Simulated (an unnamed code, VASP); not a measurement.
**Two plane-wave programs on CaCdC6N6**

File INCAR:

```
PREC = Accurate ; ENCUT = 600
EDIFF = 1E-6 ; ISMEAR = 0
SIGMA = 0.1 ; LREAL = False
LASPH = True ; NELM = 200
ALGO = Normal ; ISIF = 2
LWAVE = False ; LCHARG = True
ISPIN = 2 ; MAGMOM = 0 0 1 1 1 1 1 1 1 1 1 1 1 1
LORBIT = 11 ; GGA = PE
LELF = True ; LVHAR = True
NBANDS = 55 ; GGA_COMPAT = False
```

KPOINTS

```
regular mesh
0
Gamma
  4 4 4
```

POSCAR

```
CaCdC6N6
1.0
    0.0000000000      5.3735000000      5.3735000000
    5.3735000000      0.0000000000      5.3735000000
    5.3735000000      5.3735000000      0.0000000000
Ca Cd C N
1 1 6 6
Direct
    0.0000000000      0.0000000000      0.0000000000
    0.5000000000      0.5000000000      0.5000000000
    0.8040383400      0.1959616600      0.1959616600
    0.1959616600      0.8040383400      0.1959616600
    0.1959616600      0.1959616600      0.8040383400
    0.1959616600      0.8040383400      0.8040383400
    0.8040383400      0.1959616600      0.8040383400
    0.8040383400      0.8040383400      0.1959616600
    0.6951707500      0.3048292500      0.3048292500
    0.3048292500      0.6951707500      0.3048292500
    0.3048292500      0.3048292500      0.6951707500
    0.3048292500      0.6951707500      0.6951707500
    0.6951707500      0.3048292500      0.6951707500
    0.6951707500      0.6951707500      0.3048292500
```

Input for the unnamed code:

```yaml
crystal:
  lattice:
    - [0.0, 5.3735, 5.3735]
    - [5.3735, 0.0, 5.3735]
    - [5.3735, 5.3735, 0.0]
  atoms:
    - { symbol: Ca, position: [0.0, 0.0, 0.0] }
    - { symbol: Cd, position: [0.5, 0.5, 0.5] }
    - { symbol: C, position: [0.80403834, 0.19596166, 0.19596166], spin: 1.0 }
    - { symbol: C, position: [0.19596166, 0.80403834, 0.19596166], spin: 1.0 }
    - { symbol: C, position: [0.19596166, 0.19596166, 0.80403834], spin: 1.0 }
    - { symbol: C, position: [0.19596166, 0.80403834, 0.80403834], spin: 1.0 }
    - { symbol: C, position: [0.80403834, 0.19596166, 0.80403834], spin: 1.0 }
    - { symbol: C, position: [0.80403834, 0.80403834, 0.19596166], spin: 1.0 }
    - { symbol: "N", position: [0.69517075, 0.30482925, 0.30482925], spin: 1.0 }
    - { symbol: "N", position: [0.30482925, 0.69517075, 0.30482925], spin: 1.0 }
    - { symbol: "N", position: [0.30482925, 0.30482925, 0.69517075], spin: 1.0 }
    - { symbol: "N", position: [0.30482925, 0.69517075, 0.69517075], spin: 1.0 }
    - { symbol: "N", position: [0.69517075, 0.30482925, 0.69517075], spin: 1.0 }
    - { symbol: "N", position: [0.69517075, 0.69517075, 0.30482925], spin: 1.0 }
basis:
  ecutwfc: 420
kpoints:
  mp_grid: { grid: [4, 4, 4] }
hamiltonian:
  xc: pbe
scf:
  occupations: { method: gaussian, width: 0.1 }
  lower_state_search: "off"
output:
  forces: true
  stress: true
  eigenvalues: true
  populations: true
magnetization:
  spin_polarized: true
```

Alike in both runs: task single point; functional PBE; k mesh 4 × 4 × 4; occupations gaussian, width 0.1 eV; collinear spin.

|  | VASP | unnamed code |
| --- | --- | --- |
| version | VASP 6.6.1 | unnamed code |
| potentials or method | VASP PAW PBE potentials, release 64 (Ca_sv, Cd, C, N) | scalar-relativistic, plane waves, PAW |
| plane-wave cutoff (eV) | 600 | 420 |
| valence electrons in the cell | 76 | 84 |

VASP gave:

* gap on the k mesh at the Fermi level (eV): none
* pressure (GPa): 13.6
* rms of the force components (eV/Å): 1.432
* net moment per atom (μB): 0.09
* size of the moment on the site where the two differ most (μB): 0.08

What did the unnamed code give for the same quantities?

gap on the k mesh at the Fermi level (eV): none; pressure (GPa): 12.9; rms of the force components (eV/Å): 1.574; net moment per atom (μB): 0.09; size of the moment on the site where the two differ most (μB): 0.04.

Site moments also hang on the region over which each program counts them. Atom by atom the forces differ by 0.148 eV/Å (rms over components). A gap of «none» marks a metal or a gap that the smearing closes. VASP's potentials hold 76 valence electrons a cell and the unnamed code's 84, so a difference there can come from the potentials and not from the codes.

Noted on VASP's run: the standard files for N, O and F lose accuracy on very short bonds.

Cost of the runs:

- unnamed code: 12 s of wall time on 1 thread of an AMD EPYC 9R45 (Zen 5), started by `dft run input.yaml --threads 1 --pin off --max-ram 2560MiB --backend cpu --events-out ev --progress --plain --runs-dir out`.

Each time is that of a single run on a shared host, so it is rough. A time includes anything else that the run computed. The unnamed code was a development build.
